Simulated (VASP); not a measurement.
# GaP (R-3m) in VASP: further runs

Runs on GaP. Level: PBE. Tasks: single point.

Everything below comes from runs of VASP 6.6.1. Logs are shortened: lines on timing, memory, paths and dates and some standing lists are left out, and cuts for length are marked.

### 1 The cell of the first run

The structure is trigonal, space group R-3m (No. 166). The conventional cell has a = 3.885 Å, b = 3.885 Å, c = 19.306 Å, α = 90.00°, β = 90.00°, γ = 120.00°. Ga (site symmetry 3m) has 3 P at 2.40 Å and 1 Ga at 2.49 Å within 3.2 Å. Within 2.9 Å of P (site symmetry 3m) lie 1 P at 2.22 Å and 3 Ga at 2.40 Å.

### 2 Single point, PBE

File INCAR:

```
  ALGO = Normal
  EDIFF = 1E-6
  ENCUT = 520
  GGA = PE
  ISIF = 2
  ISMEAR = 0
  LASPH = True
  LCHARG = True
  LELF = True
  LREAL = False
  LVHAR = True
  LWAVE = False
  NBANDS = 26
  NELM = 100
  PREC = Accurate
  SIGMA = 0.02
```

File KPOINTS:

```
k-points
0
Gamma
  9 9 9
```

File POSCAR:

```
GaP
1.0
    1.9424061020      1.1214486859      6.4353246215
   -1.9424061020      1.1214486859      6.4353246215
    0.0000000000     -2.2428973717      6.4353246215
Ga P
2 2
Direct
    0.4355841033      0.4355841033      0.4355841033
    0.5644158967      0.5644158967      0.5644158967
    0.0575077006      0.0575077006      0.0575077006
    0.9424922994      0.9424922994      0.9424922994
```

Potentials or basis: VASP PAW PBE potentials, release 64 (Ga_d, P).

Run with:

```console
$ cat potpaw_PBE.64/Ga_d/POTCAR potpaw_PBE.64/P/POTCAR > POTCAR
$ mpirun -np 1 vasp_std > vasp.out
```

OUTCAR:

```text
EDIFF = 1E-6
   ENCUT = 520
   GGA = PE
   ISIF = 2
   ISMEAR = 0
   LASPH = True
   LREAL = False
   NELM = 100
   PREC = Accurate

 ion  position               nearest neighbor table
   1  0.436  0.436  0.436-   3 2.40   3 2.40   3 2.40   2 2.49
   2  0.564  0.564  0.564-   4 2.40   4 2.40   4 2.40   1 2.49
   3  0.058  0.058  0.058-   4 2.22   1 2.40   1 2.40   1 2.40
   4  0.942  0.942  0.942-   3 2.22   2 2.40   2 2.40   2 2.40

  LATTYP: Found a trigonal (rhomboedric) cell.
 ALAT       =     6.8149828763
 COS(alpha) =     0.8375272523

  Lattice vectors:

 A1 = (   1.9424061020,   1.1214486859,   6.4353246215)
 A2 = (  -1.9424061020,   1.1214486859,   6.4353246215)
 A3 = (   0.0000000000,  -2.2428973717,   6.4353246215)

Analysis of symmetry for initial positions (statically):
=====================================================================
 Subroutine PRICEL returns:
 Original cell was already a primitive cell.

 Routine SETGRP: Setting up the symmetry group for a
 trigonal (rhombohedral) supercell.

 Subroutine GETGRP returns: Found 12 space group operations
 (whereof 12 operations were pure point group operations)
 out of a pool of 12 trial point group operations.

The static configuration has the point symmetry D_3d.

Analysis of symmetry for dynamics (positions and initial velocities):
=====================================================================
 Subroutine PRICEL returns:
 Original cell was already a primitive cell.

 Routine SETGRP: Setting up the symmetry group for a
 trigonal (rhombohedral) supercell.

 Subroutine GETGRP returns: Found 12 space group operations
 (whereof 12 operations were pure point group operations)
 out of a pool of 12 trial point group operations.

The dynamic configuration has the point symmetry D_3d.

 Subroutine INISYM returns: Found 12 space group operations
 (whereof 12 operations are pure point group operations),
 and found     1 'primitive' translations

----------------------------------------------------------------------------------------

                                     Primitive cell

  volume of cell :      84.1087

  direct lattice vectors                    reciprocal lattice vectors
     1.942406102  1.121448686  6.435324622     0.257412700  0.148617292  0.051797439
    -1.942406102  1.121448686  6.435324622    -0.257412700  0.148617292  0.051797439
     0.000000000 -2.242897372  6.435324622     0.000000000 -0.297234584  0.051797439

  length of vectors
     6.814982876  6.814982876  6.814982876     0.301714057  0.301714057  0.301714057

  position of ions in fractional coordinates (direct lattice)
     0.435584103  0.435584103  0.435584103
     0.564415897  0.564415897  0.564415897
     0.057507701  0.057507701  0.057507701
     0.942492299  0.942492299  0.942492299

  ion indices of the primitive-cell ions
   primitive index   ion index
                 1           1
                 2           2
                 3           3
                 4           4

----------------------------------------------------------------------------------------

 KPOINTS: k-points

Automatic generation of k-mesh.
 Grid dimensions read from file:
 generate k-points for:    9    9    9

 Generating k-lattice:

  Cartesian coordinates                     Fractional coordinates (reciprocal lattice)
     0.028601411  0.016513032  0.005755271     0.111111111  0.000000000  0.000000000
    -0.028601411  0.016513032  0.005755271     0.000000000  0.111111111  0.000000000
     0.000000000 -0.033026065  0.005755271     0.000000000  0.000000000  0.111111111

  Length of vectors
     0.033523784  0.033523784  0.033523784

  Shift w.r.t. Gamma in fractional coordinates (k-lattice)
     0.000000000  0.000000000  0.000000000

 Subroutine IBZKPT returns following result:
 ===========================================

 Found     85 irreducible k-points:

 Following reciprocal coordinates:
            Coordinates               Weight
  0.000000  0.000000  0.000000      1.000000
  0.111111 -0.000000  0.000000      6.000000
  0.222222 -0.000000  0.000000      6.000000
  0.333333 -0.000000 -0.000000      6.000000
  0.444444 -0.000000  0.000000      6.000000
  0.111111  0.111111  0.000000      6.000000
[... 16 lines left out ...]
 -0.333333  0.333333  0.000000      6.000000
  0.444444  0.444444 -0.000000      6.000000
 [... further k-points ...]
   k-points           NKPTS =     85   k-points in BZ     NKDIM =     85   number of bands    NBANDS=     26
   number of dos      NEDOS =    301   number of ions     NIONS =      4
   total plane-waves  NPLWV = 157464
   dimension x,y,z NGX =    54 NGY =   54 NGZ =   54
   dimension x,y,z NGXF=   108 NGYF=  108 NGZF=  108
   ions per type =               2   2
   NGX,Y,Z   is equivalent  to a cutoff of  13.17, 13.17, 13.17 a.u.
   NGXF,Y,Z  is equivalent  to a cutoff of  26.35, 26.35, 26.35 a.u.
 SYSTEM =  unknown system
   PREC   = accura    normal or accurate (medium, high low for compatibility)
   ISTART =      0    job   : 0-new  1-cont  2-samecut
   ICHARG =      2    charge: 1-file 2-atom 10-const
   ISPIN  =      1    spin polarized calculation?
   LNONCOLLINEAR =      F non collinear calculations
   LSORBIT =      F    spin-orbit coupling
   LASPH  =      T    aspherical Exc in radial PAW
   ENCUT  =  520.0 eV  38.22 Ry    6.18 a.u.  12.67 12.67 12.67*2*pi/ulx,y,z
   NELM   =    100;   NELMIN=  2; NELMDL= -5     # of ELM steps
   EDIFF  = 0.1E-05   stopping-criterion for ELM
   LREAL  =      F    real-space projection
   EDIFFG = 0.1E-04   stopping-criterion for IOM
   NSW    =      0    number of steps for IOM
   IBRION =     -1    ionic relax: 0-MD 1-quasi-New 2-CG
   NFREE  =      0    steps in history (QN), initial steepest desc. (CG)
   ISIF   =      2    stress and relaxation
   ISYM   =      2    0-nonsym 1-usesym 2-fastsym
   POTIM  = 0.5000    time-step for ionic-motion
   TEBEG  =    0.0;   TEEND  =   0.0 temperature during run
   PSTRESS=    0.0 pullay stress
   NELECT =      36.0000    total number of electrons
   NUPDOWN=      -1.0000    fix difference up-down
   EMIN   =  10.00;   EMAX   =-10.00  energy-range for DOS
   EFERMI =   0.00;   METHOD = LEGACY
   ISMEAR =     0;   SIGMA  =   0.02  broadening in eV -4-tet -1-fermi 0-gaus
   EFERMI_NEDOS =   21; number of points for ismear=-14 and -15
   IALGO  =     38    algorithm
   IMIX   =      4    mixing-type and parameters
     AMIX     =   0.40;   BMIX     =  1.00
     AMIX_MAG =   1.60;   BMIX_MAG =  1.00
  volume/ion in A,a.u.               =      21.03       141.90
  Fermi-wavevector in a.u.,A,eV,Ry     =   1.233754  2.331457 20.710097  1.522149
  Thomas-Fermi vector in A             =   2.368472
   LORBIT       =      0    0 simple, 1 ext, 2 COOP (PROOUT), +10 PAW based schemes
   GGA     = PE    functional components
   LHFCALC =     F    Hartree Fock is set to
   AEXX    =    0.0000 exact exchange contribution
   IVDW    =     0    specifies the selected vdW correction
   LEPSILON=     F    determine dielectric tensor
   LRPA    =     F    only Hartree local field effects (RPA)
 non-spin polarized calculation
 Gauss-broadening in eV      SIGMA  =   0.02
  energy-cutoff  :      520.00
  volume of cell :       84.11
 maximum number of plane-waves:      2283
 NGX is ok and might be reduce to    54

 number of electron      36.0000007 magnetization

 Free energy of the ion-electron system (eV)
  ---------------------------------------------------
  ext. energy  EPLUGINS =         0.00000000
  ---------------------------------------------------
  free energy    TOTEN  =       -17.73838452 eV

  energy without entropy =      -17.73838452  energy(sigma->0) =      -17.73838452

 E-fermi :   4.7263     XC(G=0):  -9.6672

 val. band max:        4.6145283017   @ k =   0.0000   0.0000   0.0000
 cond. band min:       5.5459142367   @ k =  -0.4444  -0.4444   0.1111
 fundamental gap:      0.9313859350
 Fermi energy:         4.7262784376

 k-point     1 :       0.0000    0.0000    0.0000
  band No.  band energies     occupation
      1     -10.1480      2.00000
      2     -10.0197      2.00000
      3     -10.0197      2.00000
      4     -10.0046      2.00000
      5     -10.0046      2.00000
      6      -9.9534      2.00000
[... 18 lines left out ...]
     25       9.0346      0.00000
     26      12.6925      0.00000

 k-point     2 :       0.1111   -0.0000    0.0000
  band No.  band energies     occupation
      1     -10.1453      2.00000
      2     -10.0343      2.00000
      3     -10.0183      2.00000
      4     -10.0118      2.00000
      5      -9.9995      2.00000
      6      -9.9556      2.00000
[... 18 lines left out ...]
     25       9.4505      0.00000
     26      12.7743      0.00000

 k-point     3 :       0.2222   -0.0000    0.0000
  band No.  band energies     occupation
      1     -10.1394      2.00000
      2     -10.0672      2.00000
      3     -10.0276      2.00000
      4     -10.0157      2.00000
      5      -9.9866      2.00000
      6      -9.9615      2.00000
[... 18 lines left out ...]
     25      10.4917      0.00000
     26      11.8771      0.00000

 k-point     4 :       0.3333   -0.0000   -0.0000
  band No.  band energies     occupation
      1     -10.1342      2.00000
      2     -10.0992      2.00000
      3     -10.0419      2.00000
      4     -10.0139      2.00000
      5      -9.9718      2.00000
      6      -9.9685      2.00000
[... 18 lines left out ...]
     25      11.4184      0.00000
     26      11.7264      0.00000

 k-point     5 :       0.4444   -0.0000    0.0000
  band No.  band energies     occupation
      1     -10.1312      2.00000
      2     -10.1187      2.00000
      3     -10.0492      2.00000
      4     -10.0132      2.00000
      5      -9.9732      2.00000
      6      -9.9622      2.00000
[... 18 lines left out ...]
     25      11.2801      0.00000
     26      11.3591      0.00000

 k-point     6 :       0.1111    0.1111    0.0000
  band No.  band energies     occupation
      1     -10.1452      2.00000
      2     -10.0328      2.00000
      3     -10.0189      2.00000
      4     -10.0129      2.00000
      5      -9.9993      2.00000
      6      -9.9556      2.00000
[... 427 lines left out ...]
 k-point    21 :       0.4444    0.3333   -0.0000
  band No.  band energies     occupation
      1     -10.1305      2.00000
      2     -10.0888      2.00000
      3     -10.0644      2.00000
      4     -10.0161      2.00000
      5      -9.9785      2.00000
      6      -9.9586      2.00000
[... 18 lines left out ...]
     25      12.4364      0.00000
     26      13.2851      0.00000

 k-point    22 :      -0.4444    0.3333   -0.0000
  band No.  band energies     occupation
      1     -10.1236      2.00000
      2     -10.1017      2.00000
      3     -10.0661      2.00000
      4     -10.0111      2.00000
      5      -9.9891      2.00000
      6      -9.9485      2.00000
[... 18 lines left out ...]
     25      12.2937      0.00000
     26      13.0903      0.00000

 k-point    23 :      -0.3333    0.3333    0.0000
  band No.  band energies     occupation
      1     -10.1207      2.00000
      2     -10.1100      2.00000
      3     -10.0635      2.00000
      4     -10.0018      2.00000
      5     -10.0005      2.00000
      6      -9.9392      2.00000
[... 18 lines left out ...]
     25      12.1083      0.00000
     26      12.1858      0.00000

 k-point    24 :       0.4444    0.4444   -0.0000
  band No.  band energies     occupation
      1     -10.1326      2.00000
      2     -10.0866      2.00000
      3     -10.0718      2.00000
      4     -10.0182      2.00000
      5      -9.9733      2.00000
      6      -9.9611      2.00000
[... 18 lines left out ...]
     25      13.2899      0.00000
     26      14.2177      0.00000

 [... further k-points ...]

------------------------ aborting loop because EDIFF is reached ----------------------------------------

  FORCE on cell =-STRESS in cart. coord.  units (eV):
  Direction    XX          YY          ZZ          XY          YZ          ZX
  --------------------------------------------------------------------------------------
  -------------------------------------------------------------------------------------
  Total       -0.0073146     -0.0073146     -0.0607547      0.0000000     -0.0000000      0.0000000
  in kB       -0.1393354     -0.1393354     -1.1573083      0.0000000     -0.0000000      0.0000000
  external PRESSURE =      -0.4786597 kB  Pullay stress =       0.0000000 kB

 VOLUME and BASIS-vectors are now :
 -----------------------------------------------------------------------------
  energy-cutoff  :      520.00
  volume of cell :       84.11
      direct lattice vectors                 reciprocal lattice vectors
     1.942406102  1.121448686  6.435324622     0.257412700  0.148617292  0.051797439
    -1.942406102  1.121448686  6.435324622    -0.257412700  0.148617292  0.051797439
     0.000000000 -2.242897372  6.435324622     0.000000000 -0.297234584  0.051797439

 POSITION                                       TOTAL-FORCE (eV/Angst)
 -----------------------------------------------------------------------------------
      0.00000      0.00000      8.40938         0.000000     -0.000000     -0.001552
      0.00000      0.00000     10.89660         0.000000      0.000000      0.001552
      0.00000      0.00000      1.11024         0.000000     -0.000000     -0.038279
      0.00000      0.00000     18.19573         0.000000      0.000000      0.038279
 -----------------------------------------------------------------------------------
    total drift:                                0.000000      0.000000      0.000000

  FREE ENERGIE OF THE ION-ELECTRON SYSTEM (eV)
  ---------------------------------------------------
  free  energy   TOTEN  =       -17.7383845216 eV

  energy  without entropy=      -17.7383845216  energy(sigma->0) =      -17.73838452
```

Run time: 5.8 min. Hardware: 1 thread of AMD EPYC 9R45 (Zen 5), shared host; peak memory 0.45 GiB.

What came out:

```yaml
Free_energy: -17.7384 eV
Pressure: 0.0 GPa
Largest_force: 0.038 eV/Å
Band_gap_on_the_k_mesh: 0.93 eV (least direct gap 1.14 eV)
```

Forces in eV/Å, atoms in the order of the input:
```
Ga   0.000  0.000 -0.002
Ga   0.000  0.000  0.002
P    0.000  0.000 -0.038
P    0.000  0.000  0.038
```

Stress tensor (GPa, compression positive):
```
-0.01  0.00  0.00
 0.00 -0.01  0.00
 0.00  0.00 -0.12
```

### 3 Single point, PBE

File INCAR:

```
PREC = Accurate
ENCUT = 520
EDIFF = 1E-6
ISMEAR = 0
SIGMA = 0.05
LREAL = False
LASPH = True
NELM = 80
ALGO = Normal
ISIF = 2
LWAVE = False
LCHARG = False
GGA = PE
NBANDS = 26
```

File KPOINTS:

```
regular mesh
0
Gamma
  9 9 9
```

POSCAR is that of step 2.

Potentials or basis: VASP PAW PBE potentials, release 64 (Ga_d, P).

Run with:

```console
$ cat potpaw_PBE.64/Ga_d/POTCAR potpaw_PBE.64/P/POTCAR > POTCAR
$ mpirun -np 1 vasp_std > vasp.out
```

Wall time 5.6 min (1 thread of AMD EPYC 9R45 (Zen 5), shared host); peak memory 0.45 GiB.

The run converged. Its results:

| Property | Result |
| --- | --- |
| Free energy | -17.7384 eV |
| Pressure | 0.0 GPa |
| Largest force | 0.038 eV/Å |
| Band gap on the k mesh | 0.93 eV (least direct gap 1.14 eV) |

Forces on the atoms (eV/Å):
```
Ga   0.000  0.000 -0.002
Ga   0.000  0.000  0.002
P    0.000  0.000 -0.038
P    0.000  0.000  0.038
```

Stress tensor (GPa, compression positive):
```
-0.01  0.00  0.00
 0.00 -0.01  0.00
 0.00  0.00 -0.12
```

Levels at points of the mesh, in eV from the valence-band top:
```tsv
k point	band 16	band 17	band 18	band 19	band 20	band 21
(0.00, 0.00, 0.00)	-0.26	0.00	0.00	1.16	1.49	2.74
```
